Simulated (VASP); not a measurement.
# MgO (R3m) in VASP: further runs

MgO is run at these levels: PBEsol; tasks: single point.

Program: VASP 6.6.1. These are calculated values, not measurements. Logs are shortened: lines on timing, memory, paths and dates and some standing lists are left out, and cuts for length are marked.

### Step 1. The cell of the first run

Symmetry: R3m, No. 160, trigonal system. Conventional cell: a = 3.020 Å, b = 3.020 Å, c = 44.378 Å, α = 90.00°, β = 90.00°, γ = 120.00°. Mg (site symmetry 3m) has 6 O at 2.14 Å and 1 Mg at 2.47 Å within 2.8 Å. Within 2.8 Å of Mg (site symmetry 3m) lie 6 O at 2.14 Å and 1 Mg at 2.47 Å. Mg (site symmetry 3m) has 6 O at 2.14 Å within 2.8 Å. Within 2.8 Å of Mg (site symmetry 3m) lie 6 O at 2.14 Å. Mg (site symmetry 3m) has 6 O at 2.14 Å within 2.8 Å. Within 2.8 Å of Mg (site symmetry 3m) lie 6 O at 2.14 Å. O (site symmetry 3m) has 6 Mg at 2.14 Å within 2.8 Å. Within 2.8 Å of O (site symmetry 3m) lie 6 Mg at 2.14 Å and 1 O at 2.47 Å.

### Step 2. Single point, PBEsol (the part above a cut slid along it)

File INCAR:

```
SYSTEM = MgO
PREC = Accurate ; ENCUT = 520
EDIFF = 1E-6 ; ISMEAR = 0
SIGMA = 0.05 ; LREAL = .False.
LASPH = .True. ; NELM = 60
ALGO = Normal ; ISIF = 2
LWAVE = .False. ; LCHARG = .False.
GGA = PS ; ISYM = 0
NBANDS = 36
```

File KPOINTS:

```
Automatic mesh
0
Gamma
  9 9 2
  0 0 0
```

File POSCAR:

```
MgO
1.0
    2.1351500000     -2.1351500000      0.0000000000
    2.1351500000      0.0000000000     -2.1351500000
    9.9640333333      7.8288833333      7.8288833333
Mg O
6 6
Direct
    0.6527777778      0.6527777778      0.0416666667
   -0.2916666667     -0.2916666667      0.8750000000
    0.2638888889      0.2638888889      0.2083333333
    0.4861111111      0.4861111111      0.5416666667
   -0.1250000000     -0.1250000000      0.3750000000
    0.0972222222      0.0972222222      0.7083333333
    0.5694444444      0.5694444444      0.2916666667
   -0.0416666667     -0.0416666667      0.1250000000
    0.1805555556      0.1805555556      0.4583333333
    0.4027777778      0.4027777778      0.7916666667
    0.7916666667      0.7916666667      0.6250000000
    0.0138888889      0.0138888889      0.9583333333
```

Potentials or basis: VASP PAW PBE potentials, release 64 (Mg, O).

Run with:

```sh
cat potpaw_PBE.64/Mg/POTCAR potpaw_PBE.64/O/POTCAR > POTCAR
mpirun -np 1 vasp_std > vasp.out
```

OUTCAR:

```text
SYSTEM = MgO
   PREC = Accurate
   ENCUT = 520
   EDIFF = 1E-6
   ISMEAR = 0
   LREAL = .False.
   LASPH = .True.
   NELM = 60
   ISIF = 2
   GGA = PS
   ISYM = 0

 ion  position               nearest neighbor table
   1  0.653  0.653  0.042-   8 2.14   8 2.14   8 2.14  12 2.14  12 2.14  12 2.14   2 2.47   3 3.02
                             3 3.02   3 3.02
   2  0.708  0.708  0.875-  10 2.14  12 2.14  12 2.14  12 2.14  10 2.14  10 2.14   1 2.47   6 3.02
                             6 3.02   6 3.02
   3  0.264  0.264  0.208-   8 2.14   8 2.14   8 2.14   7 2.14   7 2.14   7 2.14   1 3.02   1 3.02
                             1 3.02   5 3.02   5 3.02   5 3.02
   4  0.486  0.486  0.542-  11 2.14  11 2.14  11 2.14   9 2.14   9 2.14   9 2.14   6 3.02   6 3.02
                             6 3.02   5 3.02   5 3.02   5 3.02
   5  0.875  0.875  0.375-   7 2.14   7 2.14   9 2.14   9 2.14   7 2.14   9 2.14   3 3.02   4 3.02
                             3 3.02   4 3.02   3 3.02   4 3.02
   6  0.097  0.097  0.708-  11 2.14  11 2.14  11 2.14  10 2.14  10 2.14  10 2.14   4 3.02   4 3.02
                             4 3.02   2 3.02   2 3.02   2 3.02
   7  0.569  0.569  0.292-   5 2.14   5 2.14   5 2.14   3 2.14   3 2.14   3 2.14
   8  0.958  0.958  0.125-   1 2.14   3 2.14   3 2.14   3 2.14   1 2.14   1 2.14
   9  0.181  0.181  0.458-   5 2.14   5 2.14   5 2.14   4 2.14   4 2.14   4 2.14
  10  0.403  0.403  0.792-   2 2.14   2 2.14   2 2.14   6 2.14   6 2.14   6 2.14
  11  0.792  0.792  0.625-   6 2.14   4 2.14   4 2.14   4 2.14   6 2.14   6 2.14
  12  0.014  0.014  0.958-   2 2.14   2 2.14   2 2.14   1 2.14   1 2.14   1 2.14

IMPORTANT INFORMATION: All symmetrisations will be switched off!
NOSYMM: (Re-)initialisation of all symmetry stuff for point group C_1.

----------------------------------------------------------------------------------------

                                     Primitive cell

  volume of cell :     116.8063

  direct lattice vectors                    reciprocal lattice vectors
     2.135150000 -2.135150000  0.000000000     0.143107302 -0.325243868  0.143107302
     2.135150000  0.000000000 -2.135150000     0.143107302  0.143107302 -0.325243868
     9.964033333  7.828883333  7.828883333     0.039029264  0.039029264  0.039029264

  length of vectors
     3.019558088  3.019558088 14.895126343     0.383070455  0.383070455  0.067600668

  position of ions in fractional coordinates (direct lattice)
     0.652777778  0.652777778  0.041666667
     0.708333333  0.708333333  0.875000000
     0.263888889  0.263888889  0.208333333
     0.486111111  0.486111111  0.541666667
     0.875000000  0.875000000  0.375000000
     0.097222222  0.097222222  0.708333333
     0.569444444  0.569444444  0.291666667
     0.958333333  0.958333333  0.125000000
     0.180555556  0.180555556  0.458333333
     0.402777778  0.402777778  0.791666667
     0.791666667  0.791666667  0.625000000
     0.013888889  0.013888889  0.958333333

  ion indices of the primitive-cell ions
   primitive index   ion index
                 1           1
                 2           2
                 3           3
                 4           4
                 5           5
                 6           6
                 7           7
                 8           8
                 9           9
                10          10
                11          11
                12          12

----------------------------------------------------------------------------------------

 KPOINTS: Automatic mesh

Automatic generation of k-mesh.
 Grid dimensions read from file:
 generate k-points for:    9    9    2

 Generating k-lattice:

  Cartesian coordinates                     Fractional coordinates (reciprocal lattice)
     0.015900811 -0.036138208  0.015900811     0.111111111  0.000000000  0.000000000
     0.015900811  0.015900811 -0.036138208     0.000000000  0.111111111  0.000000000
     0.019514632  0.019514632  0.019514632     0.000000000  0.000000000  0.500000000

  Length of vectors
     0.042563384  0.042563384  0.033800334

  Shift w.r.t. Gamma in fractional coordinates (k-lattice)
     0.000000000  0.000000000  0.000000000

 -----------------------------------------------------------------------------
|                                                                             |
|           W    W    AA    RRRRR   N    N  II  N    N   GGGG   !!!           |
|           W    W   A  A   R    R  NN   N  II  NN   N  G    G  !!!           |
|           W    W  A    A  R    R  N N  N  II  N N  N  G       !!!           |
|           W WW W  AAAAAA  RRRRR   N  N N  II  N  N N  G  GGG   !            |
|           WW  WW  A    A  R   R   N   NN  II  N   NN  G    G                |
|           W    W  A    A  R    R  N    N  II  N    N   GGGG   !!!           |
|                                                                             |
|     Your reciprocal lattice and k-lattice belong to different lattice       |
|     classes:                                                                |
|                                                                             |
|        The reciprocal lattice is rhombohedral (trigonal),                   |
|        whereas your k-lattice is base-centered monoclinic.                  |
|                                                                             |
|     Results are often still useful ...                                      |
|                                                                             |
 -----------------------------------------------------------------------------

 WARNING: IBZKPT: internal override: KBLOWUP is changed to .FALSE.
      ... skipping the blow-up phase ...

 Subroutine IBZKPT returns following result:
 ===========================================

 Found     82 irreducible k-points:

 Following reciprocal coordinates:
            Coordinates               Weight
  0.000000  0.000000  0.000000      1.000000
  0.111111  0.000000  0.000000      2.000000
  0.222222  0.000000 -0.000000      2.000000
  0.333333  0.000000 -0.000000      2.000000
  0.444444  0.000000 -0.000000      2.000000
  0.000000  0.111111  0.000000      2.000000
[... 16 lines left out ...]
 -0.111111  0.222222  0.000000      2.000000
  0.000000  0.333333 -0.000000      2.000000
 [... further k-points ...]
   k-points           NKPTS =     82   k-points in BZ     NKDIM =     82   number of bands    NBANDS=     36
   number of dos      NEDOS =    301   number of ions     NIONS =     12
   total plane-waves  NPLWV =  64512
   dimension x,y,z NGX =    24 NGY =   24 NGZ =  112
   dimension x,y,z NGXF=    48 NGYF=   48 NGZF=  224
   ions per type =               6   6
   NGX,Y,Z   is equivalent  to a cutoff of  13.21, 13.21, 12.50 a.u.
   NGXF,Y,Z  is equivalent  to a cutoff of  26.43, 26.43, 25.00 a.u.
 SYSTEM =  MgO
   PREC   = accura    normal or accurate (medium, high low for compatibility)
   ISTART =      0    job   : 0-new  1-cont  2-samecut
   ICHARG =      2    charge: 1-file 2-atom 10-const
   ISPIN  =      1    spin polarized calculation?
   LNONCOLLINEAR =      F non collinear calculations
   LSORBIT =      F    spin-orbit coupling
   LASPH  =      T    aspherical Exc in radial PAW
   ENCUT  =  520.0 eV  38.22 Ry    6.18 a.u.   5.61  5.61 27.70*2*pi/ulx,y,z
   NELM   =     60;   NELMIN=  2; NELMDL= -5     # of ELM steps
   EDIFF  = 0.1E-05   stopping-criterion for ELM
   LREAL  =      F    real-space projection
   EDIFFG = 0.1E-04   stopping-criterion for IOM
   NSW    =      0    number of steps for IOM
   IBRION =     -1    ionic relax: 0-MD 1-quasi-New 2-CG
   NFREE  =      0    steps in history (QN), initial steepest desc. (CG)
   ISIF   =      2    stress and relaxation
   ISYM   =      0    0-nonsym 1-usesym 2-fastsym
   POTIM  = 0.5000    time-step for ionic-motion
   TEBEG  =    0.0;   TEEND  =   0.0 temperature during run
   PSTRESS=    0.0 pullay stress
   NELECT =      48.0000    total number of electrons
   NUPDOWN=      -1.0000    fix difference up-down
   EMIN   =  10.00;   EMAX   =-10.00  energy-range for DOS
   EFERMI =   0.00;   METHOD = LEGACY
   ISMEAR =     0;   SIGMA  =   0.05  broadening in eV -4-tet -1-fermi 0-gaus
   EFERMI_NEDOS =   21; number of points for ismear=-14 and -15
   IALGO  =     38    algorithm
   IMIX   =      4    mixing-type and parameters
     AMIX     =   0.40;   BMIX     =  1.00
     AMIX_MAG =   1.60;   BMIX_MAG =  1.00
  volume/ion in A,a.u.               =       9.73        65.69
  Fermi-wavevector in a.u.,A,eV,Ry     =   1.217119  2.300022 20.155386  1.481379
  Thomas-Fermi vector in A             =   2.352450
   LORBIT       =      0    0 simple, 1 ext, 2 COOP (PROOUT), +10 PAW based schemes
   GGA     = PS    functional components
   LHFCALC =     F    Hartree Fock is set to
   AEXX    =    0.0000 exact exchange contribution
   IVDW    =     0    specifies the selected vdW correction
   LEPSILON=     F    determine dielectric tensor
   LRPA    =     F    only Hartree local field effects (RPA)
 non-spin polarized calculation
 Gauss-broadening in eV      SIGMA  =   0.05
  energy-cutoff  :      520.00
  volume of cell :      116.81
 maximum number of plane-waves:      3185
   NGX = 11   NGY = 11   NGZ = 55

 number of electron      47.9999999 magnetization

 Free energy of the ion-electron system (eV)
  ---------------------------------------------------
  ext. energy  EPLUGINS =         0.00000000
  ---------------------------------------------------
  free energy    TOTEN  =       -74.05765740 eV

  energy without entropy =      -74.05765740  energy(sigma->0) =      -74.05765740

 E-fermi :   3.2850     XC(G=0): -11.1055

 val. band max:        2.9950255207   @ k =   0.0000   0.0000   0.0000
 cond. band min:       6.8094447997   @ k =   0.0000   0.0000   0.0000
 fundamental gap:      3.8144192790
 Fermi energy:         3.2849683659

 k-point     1 :       0.0000    0.0000    0.0000
  band No.  band energies     occupation
      1     -14.2654      2.00000
      2     -13.9688      2.00000
      3     -13.8951      2.00000
      4     -13.3156      2.00000
      5     -13.3107      2.00000
      6     -12.9539      2.00000
[... 925 lines left out ...]
     35      14.5084      0.00000
     36      14.6121      0.00000

 [... further k-points ...]
[... 5 lines left out ...]
  --------------------------------------------------------------------------------------
  -------------------------------------------------------------------------------------
  Total       -3.4537413     -3.4535686     -3.4535681      2.4670092      2.4670049      2.4670093
  in kB      -47.3733360    -47.3709675    -47.3709607     33.8387983     33.8387392     33.8387996
  external PRESSURE =     -47.3717547 kB  Pullay stress =       0.0000000 kB

 VOLUME and BASIS-vectors are now :
 -----------------------------------------------------------------------------
  energy-cutoff  :      520.00
  volume of cell :      116.81
      direct lattice vectors                 reciprocal lattice vectors
     2.135150000 -2.135150000  0.000000000     0.143107302 -0.325243868  0.143107302
     2.135150000  0.000000000 -2.135150000     0.143107302  0.143107302 -0.325243868
     9.964033333  7.828883333  7.828883333     0.039029264  0.039029264  0.039029264

 POSITION                                       TOTAL-FORCE (eV/Angst)
 -----------------------------------------------------------------------------------
      3.20273     -1.06757     -1.06757         0.630151      0.630151      0.630152
     11.74332      5.33788      5.33788        -0.734612     -0.734612     -0.734612
      3.20272      1.06757      1.06757         0.114282      0.114281      0.114281
      7.47303      3.20273      3.20273         0.004114      0.004115      0.004115
      7.47302      1.06757      1.06757         0.001061      0.001061      0.001061
      7.47302      5.33787      5.33787         0.005320      0.005319      0.005319
      5.33788      1.06758      1.06758        -0.002674     -0.002552     -0.002553
      5.33787     -1.06757     -1.06757         0.580671      0.580673      0.580673
      5.33787      3.20272      3.20272        -0.003791     -0.003914     -0.003913
      9.60818      5.33788      5.33788         0.000183      0.000305      0.000305
      9.60818      3.20272      3.20272        -0.004003     -0.004002     -0.004003
      9.60817      7.47302      7.47302        -0.590702     -0.590825     -0.590826
 -----------------------------------------------------------------------------------
    total drift:                               -0.000221     -0.000224     -0.000225

  FREE ENERGIE OF THE ION-ELECTRON SYSTEM (eV)
  ---------------------------------------------------
  free  energy   TOTEN  =       -74.0576574031 eV

  energy  without entropy=      -74.0576574031  energy(sigma->0) =      -74.05765740
```

It took 7.6 min on 1 thread of Intel Xeon 8259CL, shared host; peak memory 0.41 GiB.

What came out:

```
Free energy            : -74.0577 eV
Pressure               : -4.7 GPa
Largest force          : 1.272 eV/Å
Band gap on the k mesh : 3.81 eV
```

Forces in eV/Å, atoms in the order of the input:
```
Mg   0.630  0.630  0.630
Mg  -0.735 -0.735 -0.735
Mg   0.114  0.114  0.114
Mg   0.004  0.004  0.004
Mg   0.001  0.001  0.001
Mg   0.005  0.005  0.005
O   -0.003 -0.003 -0.003
O    0.581  0.581  0.581
O   -0.004 -0.004 -0.004
O    0.000  0.000  0.000
O   -0.004 -0.004 -0.004
O   -0.591 -0.591 -0.591
```

Caveat: the cell differs from its parent crystal (the part above a cut slid along it); the cell stands under tension; the PAW data sets were made with another functional, which shifts forces and pressure a little. A k mesh can miss the band edges.

### Step 3. Single point, PBEsol (the part above a cut slid along it)

File INCAR:

```
ALGO = Normal
EDIFF = 1E-6
ENCUT = 520
GGA = PS
ISIF = 2
ISMEAR = 0
ISYM = 0
LASPH = T
LCHARG = T
LELF = T
LREAL = F
LVHAR = T
LWAVE = F
NBANDS = 36
NELM = 100
PREC = Accurate
SIGMA = 0.05
```

File KPOINTS:

```
k-points
0
Gamma
  9 9 2
```

File POSCAR:

```
MgO
1.0
    2.1351500000     -2.1351500000      0.0000000000
    2.1351500000      0.0000000000     -2.1351500000
   11.3874666667      7.1171666667      7.1171666667
Mg O
6 6
Direct
    0.6388888889      0.6388888889      0.0416666667
   -0.5833333333     -0.5833333333      0.8750000000
    0.1944444444      0.1944444444      0.2083333333
    0.3055555556      0.3055555556      0.5416666667
   -0.2500000000     -0.2500000000      0.3750000000
   -0.1388888889     -0.1388888889      0.7083333333
    0.4722222222      0.4722222222      0.2916666667
   -0.0833333333     -0.0833333333      0.1250000000
    0.0277777778      0.0277777778      0.4583333333
    0.1388888889      0.1388888889      0.7916666667
    0.5833333333      0.5833333333      0.6250000000
   -0.3055555556     -0.3055555556      0.9583333333
```

Potentials or basis: VASP PAW PBE potentials, release 64 (Mg, O).

Run with:

```sh
cat potpaw_PBE.64/Mg/POTCAR potpaw_PBE.64/O/POTCAR > POTCAR
mpirun -np 1 vasp_std > vasp.out
```

Wall time 7.3 min (1 thread of AMD EPYC 7R13 (Zen 3), shared host); peak memory 0.38 GiB.

The run converged. Its results:

* Free energy: -63.6544 eV
* Pressure: 25.7 GPa
* Largest force: 54.731 eV/Å
* Band gap on the k mesh: 3.23 eV (least direct gap 3.26 eV)

Forces in eV/Å, atoms in the order of the input:
```
Mg   31.599  31.599  31.599
Mg    0.006   0.006   0.006
Mg    0.148   0.148   0.148
Mg    0.154   0.154   0.154
Mg    0.154   0.154   0.154
Mg    0.160   0.160   0.160
O    -0.152  -0.153  -0.153
O    -0.204  -0.204  -0.204
O    -0.154  -0.154  -0.154
O    -0.143  -0.143  -0.143
O    -0.154  -0.154  -0.154
O   -31.414 -31.413 -31.413
```

Stress tensor (GPa, compression positive):
```
25.66 30.04 30.04
30.04 25.66 30.04
30.04 30.04 25.66
```

Levels at points of the mesh, in eV from the valence-band top:
```csv
k point,band 20,band 21,band 22,band 23,band 24,band 25,band 26,band 27,band 28,band 29
"(0.00, 0.00, 0.00)",-0.45,-0.45,-0.04,-0.04,-0.03,3.23,4.74,5.43,6.63,6.79
"(0.00, 0.00, 0.50)",-0.45,-0.45,-0.20,-0.04,-0.04,3.36,4.43,5.81,6.34,6.87
```

Caveat: the cell differs from its parent crystal (the part above a cut slid along it); atoms lie so close that the PAW spheres overlap strongly, which falsifies energies and pressures; the cell stands under pressure; the PAW data sets were made with another functional, which shifts forces and pressure a little. A k mesh can miss the band edges.
